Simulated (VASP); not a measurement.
# BN (P6_3mc) in VASP: vibrations by perturbation theory with PBE

Aim: the vibrations by perturbation theory of BN with PBE.

Program: VASP 6.6.1. These are calculated values, not measurements. Logs are shortened: lines on timing, memory, paths and dates and some standing lists are left out, and cuts for length are marked.

### Step 1. The cell of the first run

The structure is hexagonal, space group P6_3mc (No. 186). The conventional cell has a = 2.554 Å, b = 2.554 Å, c = 4.225 Å, α = 90.00°, β = 90.00°, γ = 120.00°. B (site symmetry 3m) has 4 N at 1.57 to 1.58 Å within 2.1 Å. Within 2.1 Å of N (site symmetry 3m) lie 4 B at 1.57 to 1.58 Å.

### Step 2. Vibrations by perturbation theory, PBE

INCAR

```
  PREC = Accurate
  ENCUT = 600
  EDIFF = 1E-8
  ISMEAR = 0
  SIGMA = 0.01
  LREAL = False
  LASPH = True
  NELM = 120
  ALGO = Normal
  ISIF = 2
  LWAVE = False
  LCHARG = False
  GGA = PE
  IBRION = 8
  NSW = 1
  LEPSILON = True
  GGA_COMPAT = False
```

KPOINTS

```
regular mesh
0
Gamma
  8 8 5
```

POSCAR

```
BN
1.0
    2.5544987267      0.0000000000      0.0000000000
   -1.2772493634      2.2122607913      0.0000000000
    0.0000000000      0.0000000000      4.2245082245
B N
2 2
Direct
    0.6666666667      0.3333333333      0.0001871823
    0.3333333333      0.6666666667      0.5001871823
    0.6666666667      0.3333333333      0.3748128177
    0.3333333333      0.6666666667      0.8748128177
```

Potentials or basis: VASP PAW PBE potentials, release 64 (B, N).

Launch:

```
> cat potpaw_PBE.64/B/POTCAR potpaw_PBE.64/N/POTCAR > POTCAR
> mpirun -np 1 vasp_std > vasp.out
```

OUTCAR:

```text
PREC = Accurate
   ENCUT = 600
   EDIFF = 1E-8
   ISMEAR = 0
   LREAL = False
   LASPH = True
   NELM = 120
   ISIF = 2
   GGA = PE
   IBRION = 8
   NSW = 1
   LEPSILON = True

 ion  position               nearest neighbor table
   1  0.667  0.333  0.000-   4 1.57   4 1.57   4 1.57   3 1.58
   2  0.333  0.667  0.500-   3 1.57   3 1.57   3 1.57   4 1.58
   3  0.667  0.333  0.375-   2 1.57   2 1.57   2 1.57   1 1.58
   4  0.333  0.667  0.875-   1 1.57   1 1.57   1 1.57   2 1.58

  LATTYP: Found a hexagonal cell.
 ALAT       =     2.5544987267
 C/A-ratio  =     1.6537523313

  Lattice vectors:

 A1 = (   2.5544987267,   0.0000000000,   0.0000000000)
 A2 = (  -1.2772493634,   2.2122607913,   0.0000000000)
 A3 = (   0.0000000000,   0.0000000000,   4.2245082245)

Analysis of symmetry for initial positions (statically):
=====================================================================
 Subroutine PRICEL returns:
 Original cell was already a primitive cell.

 Routine SETGRP: Setting up the symmetry group for a
 hexagonal supercell.

 Subroutine GETGRP returns: Found 12 space group operations
 (whereof  6 operations were pure point group operations)
 out of a pool of 24 trial point group operations.

The static configuration has the point symmetry C_3v.
 The point group associated with its full space group is C_6v.

Analysis of symmetry for dynamics (positions and initial velocities):
=====================================================================
 Subroutine PRICEL returns:
 Original cell was already a primitive cell.

 Routine SETGRP: Setting up the symmetry group for a
 hexagonal supercell.

 Subroutine GETGRP returns: Found 12 space group operations
 (whereof  6 operations were pure point group operations)
 out of a pool of 24 trial point group operations.

The dynamic configuration has the point symmetry C_3v.
 The point group associated with its full space group is C_6v.

 Subroutine INISYM returns: Found 12 space group operations
 (whereof  6 operations are pure point group operations),
 and found     1 'primitive' translations

----------------------------------------------------------------------------------------

                                     Primitive cell

  volume of cell :      23.8736

  direct lattice vectors                    reciprocal lattice vectors
     2.554498727  0.000000000  0.000000000     0.391466235  0.226013136  0.000000000
    -1.277249363  2.212260791  0.000000000     0.000000000  0.452026273  0.000000000
     0.000000000  0.000000000  4.224508225     0.000000000  0.000000000  0.236713943

  length of vectors
     2.554498727  2.554498727  4.224508225     0.452026273  0.452026273  0.236713943

  position of ions in fractional coordinates (direct lattice)
     0.666666667  0.333333333  0.000187182
     0.333333333  0.666666667  0.500187182
     0.666666667  0.333333333  0.374812818
     0.333333333  0.666666667  0.874812818

  ion indices of the primitive-cell ions
   primitive index   ion index
                 1           1
                 2           2
                 3           3
                 4           4

[... 549 lines left out ...]

[... ionic steps 4 to 9 ...]

--------------------------------------- Ionic step       10  -------------------------------------------

------------------------ aborting loop because EDIFF is reached ----------------------------------------

[... ionic steps 11 to 11 ...]

--------------------------------------- Ionic step       12  -------------------------------------------

 Free energy of the ion-electron system (eV)
  ---------------------------------------------------
  ---------------------------------------------------
  free energy    TOTEN  =        -0.25831480 eV

  energy without entropy =       -0.25831480

------------------------ aborting loop because EDIFF is reached ----------------------------------------

 INTERNAL STRAIN TENSOR  FOR ION    3  DIRECTION 3   (eV/Angst):
 -----------------------------------------------------------------------------
     1.09713 -0.00000 -0.00000
    -0.00000  1.09713  0.00000
     0.00000  0.00000  0.06557

 MACROSCOPIC STATIC DIELECTRIC TENSOR (including local field effects in DFT)
 ------------------------------------------------------
           4.579642    -0.000000     0.000000
          -0.000000     4.579642    -0.000000
           0.000000     0.000000     4.732300
 ------------------------------------------------------

 PIEZOELECTRIC TENSOR (including local field effects)  for field in x, y, z        (e  Angst)
          XX          YY          ZZ          XY          YZ          ZX
  --------------------------------------------------------------------------------
  x    -0.00000     0.00000     0.00000    -0.00000    -0.00000     0.91808
  y     0.00000    -0.00000     0.00000     0.00000     0.91808    -0.00000
  z     0.76991     0.76991    -1.59019    -0.00000     0.00000     0.00000

 PIEZOELECTRIC TENSOR (including local field effects)  for field in x, y, z        (C/m^2)
          XX          YY          ZZ          XY          YZ          ZX
  --------------------------------------------------------------------------------
  x    -0.00000     0.00000     0.00000    -0.00000    -0.00000     0.61613
  y     0.00000    -0.00000     0.00000     0.00000     0.61613    -0.00000
  z     0.51669     0.51669    -1.06719    -0.00000     0.00000     0.00000

 BORN EFFECTIVE CHARGES (including local field effects) (in |e|, cummulative output)
 ---------------------------------------------------------------------------------
 ion    1
    1     1.84872    -0.00000     0.00000
    2    -0.00000     1.84872    -0.00000
    3    -0.00000    -0.00000     1.94656
 ion    2
    1     1.84872    -0.00000     0.00000
    2    -0.00000     1.84872     0.00000
    3     0.00000     0.00000     1.94656
 ion    3
    1    -1.84872     0.00000    -0.00000
    2     0.00000    -1.84872     0.00000
    3     0.00000    -0.00000    -1.94656
 ion    4
    1    -1.84872     0.00000     0.00000
    2     0.00000    -1.84872    -0.00000
    3    -0.00000     0.00000    -1.94656

 INTERNAL STRAIN TENSOR FOR ION    4 for displacements in x,y,z  (eV/Angst):
          X           Y           Z          XY          YZ          ZX
  --------------------------------------------------------------------------------
  x     0.00000    -0.00000     0.00000    -4.34754    -0.00000     2.18867
  y    -4.34754     4.34754     0.00000    -0.00000     2.43936    -0.00000
  z     1.09713     1.09713     0.06557    -0.00000     0.00000     0.00000

 SECOND DERIVATIVES (NOT SYMMETRIZED)
 ------------------------------------
               1X          1Y          1Z          2X          2Y          2Z          3X          3Y          3Z          4X          4Y          4Z
  1X   -24.564657    0.000000   -0.000000    0.149015   -0.000000    0.000000    4.803454   -0.000000    0.000000   19.612189   -0.000000    0.000000
  1Y     0.000000  -24.564657   -0.000000   -0.000000    0.149015    0.000000   -0.000000    4.803454    0.000000   -0.000000   19.612189   -0.000000
  1Z     0.000000    0.000000  -34.388755    0.000000    0.000000   11.539227   -0.000000    0.000000    8.268462    0.000000   -0.000000   14.581066
  2X     0.149015   -0.000000    0.000000  -24.564657    0.000000    0.000000   19.612189   -0.000000    0.000000    4.803454   -0.000000   -0.000000
  2Y    -0.000000    0.149015   -0.000000    0.000000  -24.564657    0.000000   -0.000000   19.612189    0.000000   -0.000000    4.803454    0.000000
  2Z    -0.000000   -0.000000   11.539227   -0.000000    0.000000  -34.388755   -0.000000    0.000000   14.581066    0.000000   -0.000000    8.268462
  3X     4.806228   -0.000000    0.000000   19.615765   -0.000000   -0.000000  -24.870259    0.000000    0.000000    0.448266   -0.000000   -0.000000
  3Y    -0.000000    4.806228   -0.000000   -0.000000   19.615765    0.000000    0.000000  -24.870259    0.000000   -0.000000    0.448266   -0.000000
  3Z     0.000000   -0.000000    8.252573   -0.000000   -0.000000   14.594702    0.000000    0.000000  -36.869989    0.000000   -0.000000   14.022714
  4X    19.615765   -0.000000    0.000000    4.806228   -0.000000    0.000000    0.448266   -0.000000    0.000000  -24.870259    0.000000   -0.000000
  4Y    -0.000000   19.615765   -0.000000   -0.000000    4.806228    0.000000   -0.000000    0.448266    0.000000    0.000000  -24.870259   -0.000000
  4Z     0.000000    0.000000   14.594702   -0.000000    0.000000    8.252573   -0.000000    0.000000   14.022714    0.000000    0.000000  -36.869989

 Eigenvectors and eigenvalues of the dynamical matrix
 ----------------------------------------------------

   1 f  =   33.311708 THz   209.303633 2PiTHz 1111.158966 cm-1   137.766092 meV
             X         Y         Z           dx          dy          dz
      1.277249  0.737420  0.000791     0.000000    0.000000   -0.614847
     -0.000000  1.474841  2.113045     0.000000    0.000000    0.614847
      1.277249  0.737420  1.583400    -0.000000   -0.000000   -0.349232
     -0.000000  1.474841  3.695654    -0.000000   -0.000000    0.349232
[... 71 lines left out ...]
  12 f/i=    0.002017 THz     0.012672 2PiTHz    0.067271 cm-1     0.008341 meV
             X         Y         Z           dx          dy          dz
      1.277249  0.737420  0.000791    -0.286427   -0.368578   -0.000000
     -0.000000  1.474841  2.113045    -0.286427   -0.368578   -0.000000
      1.277249  0.737420  1.583400    -0.325915   -0.419391   -0.000000
     -0.000000  1.474841  3.695654    -0.325915   -0.419391   -0.000000

--------------------------------------------------------------------------------------------------------

 MACROSCOPIC STATIC DIELECTRIC TENSOR IONIC CONTRIBUTION
 ------------------------------------------------------
           2.121761    -0.000000    -0.000000
          -0.000000     2.121761    -0.000000
          -0.000000    -0.000000     2.513965
 ------------------------------------------------------

 ELASTIC MODULI CONTR FROM IONIC RELAXATION (kBar)
 Direction    XX          YY          ZZ          XY          YZ          ZX
 --------------------------------------------------------------------------------
 XX        -111.1433     96.9577     -0.3990      0.0000      0.0000     -0.0000
 YY          96.9577   -111.1433     -0.3990      0.0000     -0.0000      0.0000
 ZZ          -0.3990     -0.3990     -0.0224      0.0000      0.0000      0.0000
 XY           0.0000      0.0000      0.0000   -104.0505      0.0000     -0.0000
 YZ           0.0000      0.0000      0.0000      0.0000    -31.7067      0.0000
 ZX          -0.0000      0.0000      0.0000     -0.0000      0.0000    -25.0941
 --------------------------------------------------------------------------------

 PIEZOELECTRIC TENSOR IONIC CONTR  for field in x, y, z        (C/m^2)
          XX          YY          ZZ          XY          YZ          ZX
  --------------------------------------------------------------------------------
  x    -0.00000     0.00000     0.00000    -0.00000     0.00000    -0.21712
  y    -0.00000    -0.00000     0.00000     0.00000    -0.24406     0.00000
  z    -0.12565    -0.12565    -0.00707     0.00000     0.00000     0.00000
```

Run time: 8.7 min. Hardware: 1 thread of Intel Xeon 8481C, shared host; peak memory 0.26 GiB.

Results:

* Electronic dielectric tensor (diagonal): 4.58, 4.58, 4.73
* Born charges (mean of the diagonal): B +1.88; N -1.88 e
* Highest phonon frequency at Γ, LO-TO splitting left out: 1111 cm⁻¹

Phonon frequencies in cm⁻¹ (negative: imaginary):
| q point | frequencies |
| --- | --- |
| (0.000, 0.000, 0.000) | 0 0 0 472 472 944 944 953 1009 1043 1043 1111 |

Electronic dielectric tensor:
```
4.58 0.00 0.00
0.00 4.58 0.00
0.00 0.00 4.73
```

Born effective charge tensors (e):
atom 1, B
```
1.85 0.00 0.00
0.00 1.85 0.00
0.00 0.00 1.95
```
atom 2, B
```
1.85 0.00 0.00
0.00 1.85 0.00
0.00 0.00 1.95
```
atom 3, N
```
-1.85  0.00  0.00
 0.00 -1.85  0.00
 0.00  0.00 -1.95
```
atom 4, N
```
-1.85  0.00  0.00
 0.00 -1.85  0.00
 0.00  0.00 -1.95
```
